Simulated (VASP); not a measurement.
# WS2 (P6_3/mmc) in VASP: a series of runs, part 2 of 2

VASP 6.6.1. Earlier steps stand in the parts before.

## (4) Relaxation of cell and atoms, PBEsol

This run uses another cell than the first one, of 18.99 Å³/atom.

Input file INCAR:

```
SYSTEM = WS2
ALGO     = Normal         ! electronic algorithm
EDIFF    = 1E-6           ! SCF threshold, eV
EDIFFG   = -0.01          ! ionic threshold
ENCUT    = 600            ! plane-wave cutoff, eV
GGA      = PS             ! functional
IBRION   = 2              ! ionic algorithm
ISIF     = 3              ! what is computed and relaxed
ISMEAR   = -1             ! smearing method
LASPH    = .True.         ! aspherical terms in the spheres
LCHARG   = .False.        ! write CHGCAR
LREAL    = .False.        ! projectors in reciprocal space
LWAVE    = .False.        ! write WAVECAR
NELM     = 100            ! most SCF steps
NSW      = 100            ! ionic steps
PREC     = Accurate       ! precision mode
SIGMA    = 0.03           ! smearing width, eV
```

Input file KPOINTS:

```
k-points
0
Gamma
  9 9 2
  0 0 0
```

Input file POSCAR:

```
WS2
1.0
    3.1842228922      0.0000000000      0.0000000000
   -1.5921114461      2.7576179160      0.0000000000
    0.0000000000      0.0000000000     12.9782823600
W S
2 4
Direct
    0.3333333300      0.6666666700      0.2500000000
    0.6666666700      0.3333333300      0.7500000000
    0.3333333300      0.6666666700      0.6298049400
    0.6666666700      0.3333333300      0.1298049400
    0.3333333300      0.6666666700      0.8701950600
    0.6666666700      0.3333333300      0.3701950600
```

Potentials or basis: VASP PAW PBE potentials, release 64 (W_sv, S).

Run with:

```bash
$ cat potpaw_PBE.64/W_sv/POTCAR potpaw_PBE.64/S/POTCAR > POTCAR
$ mpirun -np 1 vasp_std > vasp.out
```

OUTCAR:

```text
SYSTEM = WS2
   EDIFF = 1E-6
   EDIFFG = -0.01
   ENCUT = 600
   GGA = PS
   IBRION = 2
   ISIF = 3
   ISMEAR = -1
   LASPH = .True.
   LREAL = .False.
   NELM = 100
   NSW = 100
   PREC = Accurate

 ion  position               nearest neighbor table
   1  0.333  0.667  0.250-   4 2.41   6 2.41   4 2.41   6 2.41   4 2.41   6 2.41
   2  0.667  0.333  0.750-   3 2.41   5 2.41   3 2.41   5 2.41   3 2.41   5 2.41
   3  0.333  0.667  0.630-   2 2.41   2 2.41   2 2.41
   4  0.667  0.333  0.130-   1 2.41   1 2.41   1 2.41
   5  0.333  0.667  0.870-   2 2.41   2 2.41   2 2.41
   6  0.667  0.333  0.370-   1 2.41   1 2.41   1 2.41

  LATTYP: Found a hexagonal cell.
 ALAT       =     3.1842228922
 C/A-ratio  =     4.0758083838

  Lattice vectors:

 A1 = (   3.1842228922,   0.0000000000,   0.0000000000)
 A2 = (  -1.5921114461,   2.7576179160,   0.0000000000)
 A3 = (   0.0000000000,   0.0000000000,  12.9782823600)

Analysis of symmetry for initial positions (statically):
=====================================================================
 Subroutine PRICEL returns:
 Original cell was already a primitive cell.

 Routine SETGRP: Setting up the symmetry group for a
 hexagonal supercell.

 Subroutine GETGRP returns: Found 24 space group operations
 (whereof 12 operations were pure point group operations)
 out of a pool of 24 trial point group operations.

The static configuration has the point symmetry D_3d.
 The point group associated with its full space group is D_6h.

Analysis of symmetry for dynamics (positions and initial velocities):
=====================================================================
 Subroutine PRICEL returns:
 Original cell was already a primitive cell.

 Routine SETGRP: Setting up the symmetry group for a
 hexagonal supercell.

 Subroutine GETGRP returns: Found 24 space group operations
 (whereof 12 operations were pure point group operations)
 out of a pool of 24 trial point group operations.

The dynamic configuration has the point symmetry D_3d.
 The point group associated with its full space group is D_6h.

 Subroutine INISYM returns: Found 24 space group operations
 (whereof 12 operations are pure point group operations),
 and found     1 'primitive' translations

----------------------------------------------------------------------------------------

                                     Primitive cell

  volume of cell :     113.9606

  direct lattice vectors                    reciprocal lattice vectors
     3.184222892  0.000000000  0.000000000     0.314048367  0.181315909  0.000000000
    -1.592111446  2.757617916  0.000000000     0.000000000  0.362631819  0.000000000
     0.000000000  0.000000000 12.978282360     0.000000000  0.000000000  0.077051799

  length of vectors
     3.184222892  3.184222892 12.978282360     0.362631819  0.362631819  0.077051799

  position of ions in fractional coordinates (direct lattice)
     0.333333330  0.666666670  0.250000000
     0.666666670  0.333333330  0.750000000
     0.333333330  0.666666670  0.629804940
     0.666666670  0.333333330  0.129804940
     0.333333330  0.666666670  0.870195060
     0.666666670  0.333333330  0.370195060

  ion indices of the primitive-cell ions
   primitive index   ion index
                 1           1
                 2           2
[... 32 lines left out ...]
            Coordinates               Weight
  0.000000  0.000000  0.000000      1.000000
  0.111111  0.000000  0.000000      6.000000
  0.222222  0.000000  0.000000      6.000000
  0.333333  0.000000  0.000000      6.000000
  0.444444  0.000000  0.000000      6.000000
  0.111111  0.111111  0.000000      6.000000
[... 16 lines left out ...]
  0.333333  0.222222  0.500000     12.000000
  0.333333  0.333333  0.500000      2.000000
   k-points           NKPTS =     24   k-points in BZ     NKDIM =     24   number of bands    NBANDS=     31
   number of dos      NEDOS =    301   number of ions     NIONS =      6
   total plane-waves  NPLWV =  84672
   dimension x,y,z NGX =    28 NGY =   28 NGZ =  108
   dimension x,y,z NGXF=    56 NGYF=   56 NGZF=  216
   ions per type =               2   4
   NGX,Y,Z   is equivalent  to a cutoff of  14.62, 14.62, 13.83 a.u.
   NGXF,Y,Z  is equivalent  to a cutoff of  29.24, 29.24, 27.67 a.u.
 SYSTEM =  WS2
   PREC   = accura    normal or accurate (medium, high low for compatibility)
   ISTART =      0    job   : 0-new  1-cont  2-samecut
   ICHARG =      2    charge: 1-file 2-atom 10-const
   ISPIN  =      1    spin polarized calculation?
   LNONCOLLINEAR =      F non collinear calculations
   LSORBIT =      F    spin-orbit coupling
   LASPH  =      T    aspherical Exc in radial PAW
   ENCUT  =  600.0 eV  44.10 Ry    6.64 a.u.   6.36  6.36 25.92*2*pi/ulx,y,z
   NELM   =    100;   NELMIN=  2; NELMDL= -5     # of ELM steps
   EDIFF  = 0.1E-05   stopping-criterion for ELM
   LREAL  =      F    real-space projection
   EDIFFG = -.1E-01   stopping-criterion for IOM
   NSW    =    100    number of steps for IOM
   IBRION =      2    ionic relax: 0-MD 1-quasi-New 2-CG
   NFREE  =      1    steps in history (QN), initial steepest desc. (CG)
   ISIF   =      3    stress and relaxation
   ISYM   =      2    0-nonsym 1-usesym 2-fastsym
   POTIM  = 0.5000    time-step for ionic-motion
   TEBEG  =    0.0;   TEEND  =   0.0 temperature during run
   PSTRESS=    0.0 pullay stress
   NELECT =      52.0000    total number of electrons
   NUPDOWN=      -1.0000    fix difference up-down
   EMIN   =  10.00;   EMAX   =-10.00  energy-range for DOS
   EFERMI =   0.00;   METHOD = LEGACY
   ISMEAR =    -1;   SIGMA  =   0.03  broadening in eV -4-tet -1-fermi 0-gaus
   EFERMI_NEDOS =   21; number of points for ismear=-14 and -15
   IALGO  =     38    algorithm
   IMIX   =      4    mixing-type and parameters
     AMIX     =   0.40;   BMIX     =  1.00
     AMIX_MAG =   1.60;   BMIX_MAG =  1.00
  volume/ion in A,a.u.               =      18.99       128.17
  Fermi-wavevector in a.u.,A,eV,Ry     =   1.260350  2.381715 21.612597  1.588481
  Thomas-Fermi vector in A             =   2.393864
   LORBIT       =      0    0 simple, 1 ext, 2 COOP (PROOUT), +10 PAW based schemes
   GGA     = PS    functional components
   LHFCALC =     F    Hartree Fock is set to
   AEXX    =    0.0000 exact exchange contribution
   IVDW    =     0    specifies the selected vdW correction
   LEPSILON=     F    determine dielectric tensor
   LRPA    =     F    only Hartree local field effects (RPA)
 conjugate gradient relaxation of ions
 non-spin polarized calculation
  energy-cutoff  :      600.00
  volume of cell :      113.96
 maximum number of plane-waves:      3823
 NGX is ok and might be reduce to    28
   NGX = 13   NGY = 13   NGZ = 51

--------------------------------------- Ionic step        1  -------------------------------------------

 number of electron      51.9999995 magnetization

 Free energy of the ion-electron system (eV)
  ---------------------------------------------------
  ext. energy  EPLUGINS =         0.00000000
  ---------------------------------------------------
  free energy    TOTEN  =       -50.52464742 eV

  energy without entropy =      -50.52464742  energy(sigma->0) =      -50.52464742

------------------------ aborting loop because EDIFF is reached ----------------------------------------

  FORCE on cell =-STRESS in cart. coord.  units (eV):
  Direction    XX          YY          ZZ          XY          YZ          ZX
  --------------------------------------------------------------------------------------
  -------------------------------------------------------------------------------------
  Total       -2.5506046     -2.5506046     -0.8178942      0.0000000     -0.0000000      0.0000000
  in kB      -35.8590638    -35.8590638    -11.4988108      0.0000000     -0.0000000      0.0000000
  external PRESSURE =     -27.7389795 kB  Pullay stress =       0.0000000 kB
[... 101 lines left out ...]
  FREE ENERGIE OF THE ION-ELECTRON SYSTEM (eV)
  ---------------------------------------------------
  free  energy   TOTEN  =       -50.5469511499 eV

  energy  without entropy=      -50.5469511498  energy(sigma->0) =      -50.54695115

[... ionic steps 4 to 15 ...]

--------------------------------------- Ionic step       16  -------------------------------------------

 number of electron      52.0000001 magnetization

------------------------ aborting loop because EDIFF is reached ----------------------------------------
[... 75 lines left out ...]
--------------------------------------- Ionic step       18  -------------------------------------------

 number of electron      52.0000000 magnetization

 Free energy of the ion-electron system (eV)
  ---------------------------------------------------
  ext. energy  EPLUGINS =         0.00000000
  ---------------------------------------------------
  free energy    TOTEN  =       -50.55619736 eV

  energy without entropy =      -50.55619736  energy(sigma->0) =      -50.55619736

 E-fermi :   7.5229     XC(G=0): -10.9390

 val. band max:        6.9549788383   @ k =   0.0000   0.0000   0.0000
 cond. band min:       8.1726339767   @ k =   0.2222   0.1111   0.0000
 fundamental gap:      1.2176551384
 Fermi energy:         7.5228935047

 k-point     1 :       0.0000    0.0000    0.0000
  band No.  band energies     occupation
      1     -67.4669      2.00000
      2     -67.4669      2.00000
      3     -31.7435      2.00000
      4     -31.7435      2.00000
      5     -31.5502      2.00000
      6     -31.5502      2.00000
[... 838 lines left out ...]
  FREE ENERGIE OF THE ION-ELECTRON SYSTEM (eV)
  ---------------------------------------------------
  free  energy   TOTEN  =       -50.5561973571 eV

  energy  without entropy=      -50.5561973570  energy(sigma->0) =      -50.55619736

 reached required accuracy - stopping structural energy minimisation
```

Run time: 25 min. Hardware: 1 thread of Intel Xeon 8259CL, shared host; peak memory 0.33 GiB.

What came out:

- Free energy: -50.5562 eV
- Relaxed volume: 18.15 Å³/atom
- Relaxed cell: a = 3.147 Å, b = 3.147 Å, c = 12.697 Å, α = 90.00°, β = 90.00°, γ = 120.00°
- Space group after relaxing (to 0.1 Å): P6_3/mmc (No. 194)
- Energy gained by relaxing: 5.3 meV/atom
- Ionic steps: 18
- Pressure after relaxing: -0.1 GPa
- Largest force after relaxing: 0.007 eV/Å
- Band gap on the k mesh: 1.22 eV (least direct gap 1.87 eV)

Forces on the atoms (eV/Å):
```
W    0.000  0.000  0.000
W    0.000  0.000  0.000
S    0.000  0.000  0.007
S    0.000  0.000  0.007
S    0.000  0.000 -0.007
S    0.000  0.000 -0.007
```

The path:
| step | energy change (eV) | largest force (eV/Å) | pressure (GPa) | volume (Å³) |
| --- | --- | --- | --- | --- |
| 1 | 0.0000 | 0.0923 | -2.77 | 113.96 |
| 2 | 0.0333 | 0.7210 | 5.55 | 108.62 |
| 3 | -0.0223 | 0.2109 | 0.23 | 111.85 |
| 4 | -0.0276 | 0.0531 | -0.18 | 111.47 |
| 5 | -0.0285 | 0.0191 | -0.07 | 111.58 |
| 6 | -0.0286 | 0.0242 | -0.02 | 111.47 |
| 7 | -0.0289 | 0.0440 | 0.20 | 111.14 |
| 8 | -0.0288 | 0.0820 | 0.62 | 110.49 |
| 9 | -0.0290 | 0.0601 | 0.38 | 110.87 |
| 10 | -0.0290 | 0.0591 | 0.35 | 110.86 |
| 11 | -0.0290 | 0.0582 | 0.37 | 110.83 |
| 12 | -0.0292 | 0.0548 | 0.35 | 110.78 |
| 13 | -0.0294 | 0.0497 | 0.33 | 110.66 |
| 14 | -0.0298 | 0.0384 | 0.30 | 110.44 |
| 15 | -0.0304 | 0.0161 | 0.23 | 109.99 |
| 16 | -0.0310 | 0.0271 | 0.10 | 109.10 |
| 17 | -0.0313 | 0.0201 | 0.06 | 109.03 |
| 18 | -0.0315 | 0.0073 | -0.05 | 108.91 |

Final structure:
```xyz
6
Lattice="3.1472 0.0000 0.0000 -1.5736 2.7256 0.0000 0.0000 0.0000 12.6968" Properties=species:S:1:pos:R:3 pbc="T T T"
W     0.0000    1.8171    3.1742
W     1.5736    0.9085    9.5226
S     0.0000    1.8171    7.9541
S     1.5736    0.9085    1.6057
S     0.0000    1.8171   11.0912
S     1.5736    0.9085    4.7428
```

Levels at points of the mesh, in eV from the valence-band top:
| k point | band 23 | band 24 | band 25 | band 26 | band 27 | band 28 | band 29 | band 30 |
| --- | --- | --- | --- | --- | --- | --- | --- | --- |
| (0.00, 0.00, 0.00) | -2.06 | -1.64 | -1.12 | 0.00 | 2.46 | 2.46 | 2.47 | 2.47 |
| (0.00, 0.00, 0.50) | -2.08 | -2.08 | -0.33 | -0.33 | 2.46 | 2.46 | 2.46 | 2.46 |

Caveat: the PAW data sets were made with another functional, which shifts forces and pressure a little; spin-orbit coupling is left out, which moves the levels of the heavy elements; this functional lacks dispersion, which binds layers or chains, so the pressure and a relaxed spacing across them are unreliable. A k mesh can miss the band edges.

## (5) Overview

| task | level | cell | k mesh | cutoff (eV) | gap on the mesh (eV) | pressure (GPa) | largest force (eV/Å) |
| --- | --- | --- | --- | --- | --- | --- | --- |
| single point | PBEsol | a = 3.146, b = 3.146, c = 12.704 Å, angles 90.0, 90.0, 120.0°, 6 atoms, atomic positions A | 9 × 9 × 2 | 520 | 1.22 | 0.1 | 0.02 |
| single point | r2SCAN+rVV10 | a = 3.170, b = 3.170, c = 12.494 Å, angles 90.0, 90.0, 120.0°, 6 atoms, atomic positions B | 12 × 12 × 2 | 520 | 1.15 | 0.4 | 0.04 |
| relaxation of cell and atoms | PBEsol | relaxed from a = 3.184, b = 3.184, c = 12.978 Å, angles 90.0, 90.0, 120.0°, 6 atoms, atomic positions C | 9 × 9 × 2 | 600 | 1.22 | -0.1 | 0.01 |

Alike in all rows: potentials or basis VASP PAW PBE potentials, release 64 (W_sv, S); no spin polarisation; smearing fermi-dirac 0.03 eV.

Caveats: the PAW data sets were made with another functional, which shifts forces and pressure a little; spin-orbit coupling is left out, which moves the levels of the heavy elements; this functional lacks dispersion, which binds layers or chains, so the pressure and a relaxed spacing across them are unreliable (at least some runs).

Absolute energies hang on the potentials; compare differences alone.
